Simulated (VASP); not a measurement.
# Ti14W (a cell with a defect) in VASP: single point with LDA

Aim: the single point of Ti14W (a cell with a defect) with LDA.

Everything below comes from runs of VASP 6.6.1. Logs are shortened: lines on timing, memory, paths and dates and some standing lists are left out, and cuts for length are marked.

### 1 The cell of the first run

The cell holds a defect, 15 atoms: a = 5.879 Å, b = 5.879 Å, c = 9.297 Å, α = 90.00°, β = 90.00°, γ = 120.00°.

### 2 Single point, LDA

INCAR reads:

```
PREC = Accurate
ENCUT = 400
EDIFF = 1E-6
ISMEAR = 1
SIGMA = 0.1
LREAL = False
LASPH = True
NELM = 120
ALGO = Normal
ISIF = 2
LWAVE = False
LCHARG = True
GGA = CA
LELF = True
LVHAR = True
NBANDS = 104
GGA_COMPAT = False
```

KPOINTS reads:

```
Automatic mesh
0
Gamma
  4 4 2
```

POSCAR reads:

```
Ti14W
1.0
    5.8787149800      0.0000000600      0.0000000000
   -2.9393575400      5.0911164800      0.0000000000
    0.0000000000      0.0000000000      9.2970418700
Ti W
14 1
Direct
    0.1598029700      0.3423936900      0.1230209600
    0.3346266600      0.1698945300      0.8756829200
    0.1637334200      0.8460934200      0.1256307400
    0.3292819500      0.6884162600      0.3743739300
    0.1666232000      0.8224931500      0.6255716800
    0.3319394300      0.6661040100      0.8740344700
    0.6584562200      0.3417041400      0.1250713600
    0.8106363700      0.1718518500      0.3740147400
    0.6847418600      0.3391173600      0.6252393500
    0.8361507600      0.1701996600      0.8739321700
    0.6569072400      0.8453259900      0.1173783000
    0.8144535700      0.6911427700      0.3755165900
    0.6825489400      0.8212388800      0.6237591300
    0.8381750000      0.6666036800      0.8817591200
    0.2463036700      0.2533047600      0.4996083800
```

Potentials or basis: VASP PAW LDA potentials, release 64 (Ti_sv, W_sv).

Command:

```console
cat potpaw_LDA.64/Ti_sv/POTCAR potpaw_LDA.64/W_sv/POTCAR > POTCAR
mpirun -np 1 vasp_std > vasp.out
```

OUTCAR:

```text
PREC = Accurate
   ENCUT = 400
   EDIFF = 1E-6
   ISMEAR = 1
   LREAL = False
   LASPH = True
   NELM = 120
   ISIF = 2
   GGA = CA

 ion  position               nearest neighbor table
   1  0.160  0.342  0.123-   6 2.84  10 2.84   2 2.90
   2  0.335  0.170  0.876-   7 2.85   3 2.85   1 2.90
   3  0.164  0.846  0.126-  14 2.81   4 2.84   2 2.85  11 2.90   7 2.91
   4  0.329  0.688  0.374-  15 2.62   5 2.78   8 2.84   3 2.84  12 2.84  11 2.91
   5  0.167  0.822  0.626-  15 2.61   4 2.78   6 2.83   9 2.84  13 2.84  14 2.91
   6  0.332  0.666  0.874-  11 2.80   5 2.83   1 2.84  14 2.91  10 2.91
   7  0.658  0.342  0.125-  14 2.80   8 2.84   2 2.85   3 2.91  11 2.91
   8  0.811  0.172  0.374-  15 2.63   9 2.77   4 2.84   7 2.84  12 2.84  11 2.91
   9  0.685  0.339  0.625-  15 2.64   8 2.77  10 2.83   5 2.84  13 2.84  14 2.91
  10  0.836  0.170  0.874-  11 2.81   9 2.83   1 2.84  14 2.91   6 2.91
  11  0.657  0.845  0.117-   6 2.80  10 2.81  14 2.86  12 2.88   3 2.90   8 2.91   4 2.91   7 2.91

  12  0.814  0.691  0.376-  13 2.67   8 2.84   4 2.84  11 2.88
  13  0.683  0.821  0.624-  12 2.67   9 2.84   5 2.84  14 2.87
  14  0.838  0.667  0.882-   7 2.80   3 2.81  11 2.86  13 2.87   6 2.91   9 2.91   5 2.91  10 2.91

  15  0.246  0.253  0.500-   5 2.61   4 2.62   8 2.63   9 2.64

  LATTYP: Found a hexagonal cell.
 ALAT       =     5.8787149800
 C/A-ratio  =     1.5814751866

  Lattice vectors:

 A1 = (   5.8787149800,   0.0000000600,   0.0000000000)
 A2 = (  -2.9393575400,   5.0911164800,   0.0000000000)
 A3 = (   0.0000000000,   0.0000000000,   9.2970418700)

Analysis of symmetry for initial positions (statically):
=====================================================================
 Subroutine PRICEL returns:
 Original cell was already a primitive cell.

 Routine SETGRP: Setting up the symmetry group for a
 hexagonal supercell.

 Subroutine GETGRP returns: Found  1 space group operations
 (whereof  1 operations were pure point group operations)
 out of a pool of 24 trial point group operations.

The static configuration has the point symmetry C_1 .

Analysis of symmetry for dynamics (positions and initial velocities):
=====================================================================
 Subroutine PRICEL returns:
 Original cell was already a primitive cell.

[... 142 lines left out ...]
   EFERMI =   0.00;   METHOD = LEGACY
   ISMEAR =     1;   SIGMA  =   0.10  broadening in eV -4-tet -1-fermi 0-gaus
   EFERMI_NEDOS =   21; number of points for ismear=-14 and -15
   IALGO  =     38    algorithm
   IMIX   =      4    mixing-type and parameters
     AMIX     =   0.40;   BMIX     =  1.00
     AMIX_MAG =   1.60;   BMIX_MAG =  1.00
  volume/ion in A,a.u.               =      18.55       125.18
  Fermi-wavevector in a.u.,A,eV,Ry     =   1.421080  2.685452 27.476538  2.019469
  Thomas-Fermi vector in A             =   2.541928
   LORBIT       =      0    0 simple, 1 ext, 2 COOP (PROOUT), +10 PAW based schemes
   GGA     = CA    functional components
   LHFCALC =     F    Hartree Fock is set to
   AEXX    =    0.0000 exact exchange contribution
   IVDW    =     0    specifies the selected vdW correction
   LEPSILON=     F    determine dielectric tensor
   LRPA    =     F    only Hartree local field effects (RPA)
 non-spin polarized calculation
 Methfessel and Paxton  Order N= 1 SIGMA  =   0.10
  energy-cutoff  :      400.00
  volume of cell :      278.25
 maximum number of plane-waves:      5107
 NGX is ok and might be reduce to    40
   NGX = 19   NGY = 19   NGZ = 31

 number of electron     182.0000052 magnetization

 Free energy of the ion-electron system (eV)
  ---------------------------------------------------
  ext. energy  EPLUGINS =         0.00000000
  ---------------------------------------------------
  free energy    TOTEN  =      -129.37074322 eV

  energy without entropy =     -129.38523183  energy(sigma->0) =     -129.37557276

 E-fermi :   7.3004     XC(G=0): -11.5215

 val. band max:        7.2843740422   @ k =  -0.2500   0.2500   0.0000
 cond. band min:       7.3260359572   @ k =  -0.2500   0.2500   0.5000
 fundamental gap:      0.0416619149
 Fermi energy:         7.3003831354

 k-point     1 :       0.0000    0.0000    0.0000
  band No.  band energies     occupation
      1     -65.8519      2.00000
      2     -48.8035      2.00000
      3     -48.7386      2.00000
      4     -48.7229      2.00000
      5     -48.7123      2.00000
      6     -48.6942      2.00000
[... 2109 lines left out ...]
    102       8.1239     -0.00000
    103       8.1443     -0.00000
 [bands above 103 left out]

------------------------ aborting loop because EDIFF is reached ----------------------------------------

  FORCE on cell =-STRESS in cart. coord.  units (eV):
  Direction    XX          YY          ZZ          XY          YZ          ZX
  --------------------------------------------------------------------------------------
  -------------------------------------------------------------------------------------
  Total      -21.3706535    -22.4835376    -22.0984436     -1.1055087     -1.1048741      1.9699506
  in kB     -123.0518529   -129.4598202   -127.2424555     -6.3654999     -6.3618457     11.3429414
  external PRESSURE =    -126.5847095 kB  Pullay stress =       0.0000000 kB

 VOLUME and BASIS-vectors are now :
 -----------------------------------------------------------------------------
  energy-cutoff  :      400.00
  volume of cell :      278.25
      direct lattice vectors                 reciprocal lattice vectors
     5.878714980  0.000000060  0.000000000     0.170105201  0.098210286  0.000000000
    -2.939357540  5.091116480  0.000000000    -0.000000002  0.196420569  0.000000000
     0.000000000  0.000000000  9.297041870     0.000000000  0.000000000  0.107561095

 POSITION                                       TOTAL-FORCE (eV/Angst)
 -----------------------------------------------------------------------------------
     -0.06698      1.74317      1.14373        -0.051602      0.033800     -0.090610
      1.46779      0.86495      8.14126         0.062285     -0.037858      0.108499
     -1.52443      4.30756      1.16799         0.013149     -0.049522     -0.106823
     -0.08775      3.50481      3.48057         0.098646     -0.135948      0.047096
     -1.43807      4.18741      5.81597        -0.100495      0.118344     -0.056819
     -0.00654      3.39121      8.12594        -0.019215      0.055604      0.098491
      2.86649      1.73966      1.16279         0.050937      0.002701     -0.098867
      4.26037      0.87492      3.47723         0.169310     -0.008250      0.047272
      3.02862      1.72649      5.81288        -0.183307      0.016114     -0.058845
      4.41521      0.86651      8.12498        -0.051452     -0.001092      0.102404
      1.37706      4.30365      1.09127        -0.019911      0.012862     -0.015533
      2.75642      3.51869      3.49119        -0.099475      0.048736      0.099635
      1.59860      4.18102      5.79911         0.103245     -0.059038     -0.090786
      2.96801      3.39376      8.19775         0.028545     -0.019458      0.026419
      0.70340      1.28960      4.64488        -0.000659      0.023005     -0.011533
 -----------------------------------------------------------------------------------
    total drift:                                0.000084      0.000303      0.001605

  FREE ENERGIE OF THE ION-ELECTRON SYSTEM (eV)
  ---------------------------------------------------
  free  energy   TOTEN  =      -129.3707432247 eV

  energy  without entropy=     -129.3852318309  energy(sigma->0) =     -129.37557276
```

OSZICAR:

```text
N       E                     dE             d eps       ncg     rms          rms(c)
DAV:   1     0.246933646917E+04    0.24693E+04   -0.80986E+04  4216   0.184E+03
DAV:   2     0.221871838921E+03   -0.22475E+04   -0.22181E+04  4160   0.627E+02
[... 14 lines left out ...]
DAV:  17    -0.129370709772E+03    0.33170E-03   -0.27085E-03  5376   0.377E-01    0.537E-02
DAV:  18    -0.129370753577E+03   -0.43805E-04   -0.41416E-04  6096   0.113E-01    0.316E-02
DAV:  19    -0.129370750190E+03    0.33863E-05   -0.20112E-04  5576   0.103E-01    0.243E-02
DAV:  20    -0.129370743540E+03    0.66499E-05   -0.51113E-05  5624   0.470E-02    0.918E-03
DAV:  21    -0.129370743969E+03   -0.42878E-06   -0.16848E-05  5136   0.279E-02    0.782E-03
DAV:  22    -0.129370743225E+03    0.74443E-06   -0.68578E-06  4104   0.195E-02
   1 F= -.12937074E+03 E0= -.12937557E+03  d E =0.144886E-01
```

It took 11 min on 1 thread of Intel Xeon Platinum 8488C (Sapphire Rapids), shared host; peak memory 0.42 GiB.

Results:

```
Free energy            : -129.3707 eV
Pressure               : -12.7 GPa
Largest force          : 0.193 eV/Å
Band gap on the k mesh : zero (bands 91 and 92 overlap by 0.33 eV)
```

Forces on the atoms (eV/Å):
```
Ti  -0.052  0.034 -0.091
Ti   0.062 -0.038  0.108
Ti   0.013 -0.050 -0.107
Ti   0.099 -0.136  0.047
Ti  -0.100  0.118 -0.057
Ti  -0.019  0.056  0.098
Ti   0.051  0.003 -0.099
Ti   0.169 -0.008  0.047
Ti  -0.183  0.016 -0.059
Ti  -0.051 -0.001  0.102
Ti  -0.020  0.013 -0.016
Ti  -0.099  0.049  0.100
Ti   0.103 -0.059 -0.091
Ti   0.029 -0.019  0.026
W   -0.001  0.023 -0.012
```

Levels at points of the mesh, in eV from the Fermi level:
```
           k point  band 88  band 89  band 90  band 91  band 92  band 93  band 94  band 95
(0.00, 0.00, 0.00)    -0.19    -0.13    -0.06     0.03     0.48     0.52     0.64     0.71
(0.50, 0.00, 0.00)    -0.33    -0.21    -0.20    -0.17    -0.12     0.17     0.26     0.26
(0.00, 0.50, 0.00)    -0.33    -0.21    -0.20    -0.18    -0.11     0.17     0.25     0.26
(0.50, 0.50, 0.00)    -0.29    -0.26    -0.23    -0.22     0.10     0.12     0.12     0.16
(0.00, 0.00, 0.50)    -0.41    -0.23    -0.13     0.22     0.30     0.56     0.73     0.74
(0.50, 0.00, 0.50)    -0.42    -0.41    -0.15    -0.07     0.06     0.13     0.15     0.22
(0.00, 0.50, 0.50)    -0.42    -0.41    -0.14    -0.08     0.07     0.14     0.16     0.22
(0.50, 0.50, 0.50)    -0.47    -0.32    -0.10    -0.10     0.05     0.24     0.33     0.33
```

Caveat: spin-orbit coupling is left out, which moves the levels of the heavy elements.

The gap in the log of VASP goes by the Fermi energy; the results here count the filled bands.